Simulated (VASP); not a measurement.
# Ta4N3 (Pm-3m) in VASP: single point with PBEsol

Aim: the single point of Ta4N3 with PBEsol.

All numbers are computed with VASP 6.6.1; they aren't measurements. Logs are shortened: lines on timing, memory, paths and dates and some standing lists are left out, and cuts for length are marked.

**1. The cell of the first run**

Symmetry: Pm-3m, No. 221, cubic system. The conventional cell has a = 4.335 Å, b = 4.335 Å, c = 4.335 Å, α = 90.00°, β = 90.00°, γ = 90.00°. Within 2.9 Å of Ta (site symmetry m-3m) lie 6 N at 2.17 Å. Within 2.9 Å of Ta (site symmetry 4/mmm) lie 4 N at 2.17 Å. Within 2.9 Å of N (site symmetry 4/mmm) lie 6 Ta at 2.17 Å.

**2. Single point, PBEsol**

The input, INCAR:

```
SYSTEM = Ta4N3
PREC = Accurate
ENCUT = 520
EDIFF = 1E-7
ISMEAR = 0
SIGMA = 0.2
LREAL = .FALSE.
LASPH = .TRUE.
NELM = 60
ALGO = Normal
ISIF = 2
LWAVE = .FALSE.
LCHARG = .FALSE.
GGA = PS
NBANDS = 72
```

The input, KPOINTS:

```
regular mesh
0
G
  12 12 12
  0 0 0
```

The input, POSCAR:

```
Ta4N3
1.0
    0.0000000000      4.3348812234      4.3348812234
    4.3348812234      0.0000000000      4.3348812234
    4.3348812234      4.3348812234      0.0000000000
Ta N
8 6
Direct
    0.0000000000      0.0000000000      0.0000000000
    0.0000000000      0.0000000000      0.5000000000
    0.0000000000      0.5000000000      0.0000000000
    0.0000000000      0.5000000000      0.5000000000
    0.5000000000      0.0000000000      0.0000000000
    0.5000000000      0.0000000000      0.5000000000
    0.5000000000      0.5000000000      0.0000000000
    0.5000000000      0.5000000000      0.5000000000
    0.2500000000      0.2500000000      0.7500000000
    0.2500000000      0.7500000000      0.2500000000
    0.2500000000      0.7500000000      0.7500000000
    0.7500000000      0.2500000000      0.2500000000
    0.7500000000      0.2500000000      0.7500000000
    0.7500000000      0.7500000000      0.2500000000
```

Potentials or basis: VASP PAW PBE potentials, release 64 (Ta_pv, N).

Run with:

```
> cat potpaw_PBE.64/Ta_pv/POTCAR potpaw_PBE.64/N/POTCAR > POTCAR
> mpirun -np 1 vasp_std > vasp.out
```

OUTCAR:

```text
SYSTEM = Ta4N3
   PREC = Accurate
   ENCUT = 520
   EDIFF = 1E-7
   ISMEAR = 0
   LREAL = .FALSE.
   LASPH = .TRUE.
   NELM = 60
   ISIF = 2
   GGA = PS

 ion  position               nearest neighbor table
   1  0.000  0.000  0.000-   9 2.17  10 2.17  11 2.17  12 2.17  13 2.17  14 2.17   2 3.07   3 3.07
                             5 3.07   2 3.07   4 3.07   6 3.07   3 3.07   4 3.07   7 3.07   5 3.07
   2  0.000  0.000  0.500-  10 2.17  11 2.17  12 2.17  13 2.17   4 3.07   6 3.07   1 3.07   1 3.07
                             3 3.07   5 3.07   3 3.07   4 3.07   8 3.07   5 3.07   6 3.07   8 3.07
   3  0.000  0.500  0.000-   9 2.17  11 2.17  12 2.17  14 2.17   4 3.07   7 3.07   1 3.07   2 3.07
                             4 3.07   8 3.07   1 3.07   2 3.07   5 3.07   5 3.07   7 3.07   8 3.07
   4  0.000  0.500  0.500-   9 2.17  10 2.17  13 2.17  14 2.17   3 3.07   8 3.07   2 3.07   1 3.07
                             3 3.07   7 3.07   1 3.07   2 3.07   6 3.07   6 3.07   7 3.07   8 3.07
   5  0.500  0.000  0.000-   9 2.17  10 2.17  13 2.17  14 2.17   6 3.07   7 3.07   1 3.07   2 3.07
                             6 3.07   8 3.07   3 3.07   7 3.07   8 3.07   1 3.07   2 3.07   3 3.07
   6  0.500  0.000  0.500-   9 2.17  11 2.17  12 2.17  14 2.17   5 3.07   8 3.07   2 3.07   1 3.07
                             5 3.07   7 3.07   4 3.07   7 3.07   8 3.07   1 3.07   2 3.07   4 3.07
   7  0.500  0.500  0.000-  10 2.17  11 2.17  12 2.17  13 2.17   5 3.07   8 3.07   3 3.07   4 3.07
                             6 3.07   8 3.07   1 3.07   5 3.07   6 3.07   1 3.07   3 3.07   4 3.07
   8  0.500  0.500  0.500-   9 2.17  10 2.17  11 2.17  12 2.17  13 2.17  14 2.17   4 3.07   6 3.07
                             7 3.07   3 3.07   5 3.07   7 3.07   2 3.07   5 3.07   6 3.07   2 3.07
   9  0.250  0.250  0.750-   1 2.17   3 2.17   4 2.17   5 2.17   6 2.17   8 2.17
  10  0.250  0.750  0.250-   1 2.17   2 2.17   4 2.17   5 2.17   7 2.17   8 2.17
  11  0.250  0.750  0.750-   1 2.17   2 2.17   3 2.17   6 2.17   7 2.17   8 2.17
  12  0.750  0.250  0.250-   1 2.17   2 2.17   3 2.17   6 2.17   7 2.17   8 2.17
  13  0.750  0.250  0.750-   1 2.17   2 2.17   4 2.17   5 2.17   7 2.17   8 2.17
  14  0.750  0.750  0.250-   1 2.17   3 2.17   4 2.17   5 2.17   6 2.17   8 2.17

  LATTYP: Found a face centered cubic cell.
 ALAT       =     8.6697624468

  Lattice vectors:

 A1 = (   0.0000000000,   4.3348812234,   4.3348812234)
 A2 = (   4.3348812234,   0.0000000000,   4.3348812234)
 A3 = (   4.3348812234,   4.3348812234,   0.0000000000)

Analysis of symmetry for initial positions (statically):
=====================================================================
 Subroutine PRICEL returns following result:

  LATTYP: Found a simple cubic cell.
 ALAT       =     4.3348812234

  Lattice vectors:

 A1 = (  -4.3348812234,   0.0000000000,   0.0000000000)
 A2 = (   0.0000000000,   0.0000000000,   4.3348812234)
 A3 = (   0.0000000000,   4.3348812234,   0.0000000000)

   2 primitive cells build up your supercell.

 Routine SETGRP: Setting up the symmetry group for a
 face centered cubic supercell.

 Subroutine GETGRP returns: Found 48 space group operations
 (whereof 48 operations were pure point group operations)
 out of a pool of 48 trial point group operations.

The static configuration has the point symmetry O_h .

Analysis of symmetry for dynamics (positions and initial velocities):
=====================================================================
 Subroutine PRICEL returns following result:

  LATTYP: Found a simple cubic cell.
 ALAT       =     4.3348812234

  Lattice vectors:

 A1 = (  -4.3348812234,   0.0000000000,   0.0000000000)
 A2 = (   0.0000000000,   0.0000000000,   4.3348812234)
 A3 = (   0.0000000000,   4.3348812234,   0.0000000000)

   2 primitive cells build up your supercell.

 Routine SETGRP: Setting up the symmetry group for a
 face centered cubic supercell.

 Subroutine GETGRP returns: Found 48 space group operations
 (whereof 48 operations were pure point group operations)
 out of a pool of 48 trial point group operations.

The dynamic configuration has the point symmetry O_h .

 Subroutine INISYM returns: Found 48 space group operations
 (whereof 48 operations are pure point group operations),
 and found     2 'primitive' translations

----------------------------------------------------------------------------------------

                                     Primitive cell

  volume of cell :      81.4576

  direct lattice vectors                    reciprocal lattice vectors
    -4.334881223  0.000000000  0.000000000    -0.230686828  0.000000000  0.000000000
     0.000000000  0.000000000  4.334881223     0.000000000  0.000000000  0.230686828
[... 47 lines left out ...]

 Found     72 irreducible k-points:

 Following reciprocal coordinates:
            Coordinates               Weight
  0.000000  0.000000  0.000000      1.000000
  0.083333  0.000000  0.000000      8.000000
  0.166667  0.000000  0.000000      8.000000
  0.250000  0.000000  0.000000      8.000000
  0.333333  0.000000  0.000000      8.000000
  0.416667  0.000000  0.000000      8.000000
[... 16 lines left out ...]
  0.500000  0.166667  0.000000     24.000000
 -0.416667  0.166667  0.000000     24.000000
 [... further k-points ...]
   k-points           NKPTS =     72   k-points in BZ     NKDIM =     72   number of bands    NBANDS=     72
   number of dos      NEDOS =    301   number of ions     NIONS =     14
   total plane-waves  NPLWV = 110592
   dimension x,y,z NGX =    48 NGY =   48 NGZ =   48
   dimension x,y,z NGXF=    96 NGYF=   96 NGZF=   96
   ions per type =               8   6
   NGX,Y,Z   is equivalent  to a cutoff of  13.02, 13.02, 13.02 a.u.
   NGXF,Y,Z  is equivalent  to a cutoff of  26.03, 26.03, 26.03 a.u.
 SYSTEM =  Ta4N3
   PREC   = accura    normal or accurate (medium, high low for compatibility)
   ISTART =      0    job   : 0-new  1-cont  2-samecut
   ICHARG =      2    charge: 1-file 2-atom 10-const
   ISPIN  =      1    spin polarized calculation?
   LNONCOLLINEAR =      F non collinear calculations
   LSORBIT =      F    spin-orbit coupling
   LASPH  =      T    aspherical Exc in radial PAW
   ENCUT  =  520.0 eV  38.22 Ry    6.18 a.u.  11.40 11.40 11.40*2*pi/ulx,y,z
   NELM   =     60;   NELMIN=  2; NELMDL= -5     # of ELM steps
   EDIFF  = 0.1E-06   stopping-criterion for ELM
   LREAL  =      F    real-space projection
   EDIFFG = 0.1E-05   stopping-criterion for IOM
   NSW    =      0    number of steps for IOM
   IBRION =     -1    ionic relax: 0-MD 1-quasi-New 2-CG
   NFREE  =      0    steps in history (QN), initial steepest desc. (CG)
   ISIF   =      2    stress and relaxation
   ISYM   =      2    0-nonsym 1-usesym 2-fastsym
   POTIM  = 0.5000    time-step for ionic-motion
   TEBEG  =    0.0;   TEEND  =   0.0 temperature during run
   PSTRESS=    0.0 pullay stress
   NELECT =     118.0000    total number of electrons
   NUPDOWN=      -1.0000    fix difference up-down
   EMIN   =  10.00;   EMAX   =-10.00  energy-range for DOS
   EFERMI =   0.00;   METHOD = LEGACY
   ISMEAR =     0;   SIGMA  =   0.20  broadening in eV -4-tet -1-fermi 0-gaus
   EFERMI_NEDOS =   21; number of points for ismear=-14 and -15
   IALGO  =     38    algorithm
   IMIX   =      4    mixing-type and parameters
     AMIX     =   0.40;   BMIX     =  1.00
     AMIX_MAG =   1.60;   BMIX_MAG =  1.00
  volume/ion in A,a.u.               =      11.64        78.53
  Fermi-wavevector in a.u.,A,eV,Ry     =   1.470218  2.778309 29.409536  2.161540
  Thomas-Fermi vector in A             =   2.585501
   LORBIT       =      0    0 simple, 1 ext, 2 COOP (PROOUT), +10 PAW based schemes
   GGA     = PS    functional components
   LHFCALC =     F    Hartree Fock is set to
   AEXX    =    0.0000 exact exchange contribution
   IVDW    =     0    specifies the selected vdW correction
   LEPSILON=     F    determine dielectric tensor
   LRPA    =     F    only Hartree local field effects (RPA)
 non-spin polarized calculation
 Gauss-broadening in eV      SIGMA  =   0.20
  energy-cutoff  :      520.00
  volume of cell :      162.92
 maximum number of plane-waves:      4415
 NGX is ok and might be reduce to    48

 number of electron     117.9999992 magnetization

 Free energy of the ion-electron system (eV)
  ---------------------------------------------------
  ext. energy  EPLUGINS =         0.00000000
  ---------------------------------------------------
  free energy    TOTEN  =      -166.76147153 eV

  energy without entropy =     -166.65242379  energy(sigma->0) =     -166.70694766

 E-fermi :   8.2338     XC(G=0): -13.4075

 val. band max:        8.2319970194   @ k =  -0.2500   0.1667   0.0000
 cond. band min:       8.2402249668   @ k =  -0.4167   0.0833   0.0000
 fundamental gap:      0.0082279474
 Fermi energy:         8.2337838263

 k-point     1 :       0.0000    0.0000    0.0000
  band No.  band energies     occupation
      1     -27.9961      2.00000
      2     -27.9961      2.00000
      3     -27.9961      2.00000
      4     -27.8510      2.00000
      5     -27.8510      2.00000
      6     -27.8510      2.00000
[... 1765 lines left out ...]
     70      11.3179      0.00000
     71      11.3899      0.00000

 [... further k-points ...]

 [bands above 71 left out]

------------------------ aborting loop because EDIFF is reached ----------------------------------------

  FORCE on cell =-STRESS in cart. coord.  units (eV):
  Direction    XX          YY          ZZ          XY          YZ          ZX
  --------------------------------------------------------------------------------------
  -------------------------------------------------------------------------------------
  Total        0.7779890      0.7779890      0.7779890      0.0000000      0.0000000     -0.0000000
  in kB        7.6510742      7.6510742      7.6510742      0.0000000      0.0000000     -0.0000000
  external PRESSURE =       7.6510742 kB  Pullay stress =       0.0000000 kB

 VOLUME and BASIS-vectors are now :
 -----------------------------------------------------------------------------
  energy-cutoff  :      520.00
  volume of cell :      162.92
      direct lattice vectors                 reciprocal lattice vectors
     0.000000000  4.334881223  4.334881223    -0.115343414  0.115343414  0.115343414
     4.334881223  0.000000000  4.334881223     0.115343414 -0.115343414  0.115343414
     4.334881223  4.334881223  0.000000000     0.115343414  0.115343414 -0.115343414

 POSITION                                       TOTAL-FORCE (eV/Angst)
 -----------------------------------------------------------------------------------
      0.00000      0.00000      0.00000        -0.000000     -0.000000     -0.000000
      2.16744      2.16744      0.00000         0.000000      0.000000     -0.000000
      2.16744      0.00000      2.16744         0.000000     -0.000000     -0.000000
      4.33488      2.16744      2.16744         0.000000     -0.000000      0.000000
      0.00000      2.16744      2.16744        -0.000000     -0.000000      0.000000
      2.16744      4.33488      2.16744         0.000000      0.000000     -0.000000
      2.16744      2.16744      4.33488        -0.000000      0.000000      0.000000
      4.33488      4.33488      4.33488         0.000000      0.000000      0.000000
      4.33488      4.33488      2.16744         0.000000     -0.000000     -0.000000
      4.33488      2.16744      4.33488        -0.000000     -0.000000     -0.000000
      6.50232      4.33488      4.33488         0.000000      0.000000      0.000000
      2.16744      4.33488      4.33488        -0.000000     -0.000000     -0.000000
      4.33488      6.50232      4.33488         0.000000      0.000000      0.000000
      4.33488      4.33488      6.50232        -0.000000     -0.000000      0.000000
 -----------------------------------------------------------------------------------
    total drift:                                0.000000     -0.000000     -0.000000

  FREE ENERGIE OF THE ION-ELECTRON SYSTEM (eV)
  ---------------------------------------------------
  free  energy   TOTEN  =      -166.7614715298 eV

  energy  without entropy=     -166.6524237851  energy(sigma->0) =     -166.70694766
```

It took 30 min on 1 thread of AMD EPYC (Zen 3), shared host; peak memory 0.69 GiB.

Results:

| Item | Value |
| --- | --- |
| Free energy | -166.7615 eV |
| Pressure | 0.8 GPa |
| Band gap on the k mesh | zero (bands 59 and 60 overlap by 1.04 eV) |

Levels at points of the mesh, in eV from the Fermi level:
```csv
k point,band 57,band 58,band 59,band 60,band 61,band 62
"(0.00, 0.00, 0.00)",-1.18,-1.18,-0.26,0.90,0.90,2.32
"(0.50, 0.00, 0.00)",-0.46,-0.46,-0.28,-0.28,-0.28,-0.28
"(0.50, 0.50, 0.00)",-0.86,0.30,0.75,0.75,0.85,0.85
```

Caveat: the PAW data sets were made with another functional, which shifts forces and pressure a little; spin-orbit coupling is left out, which moves the levels of the heavy elements.
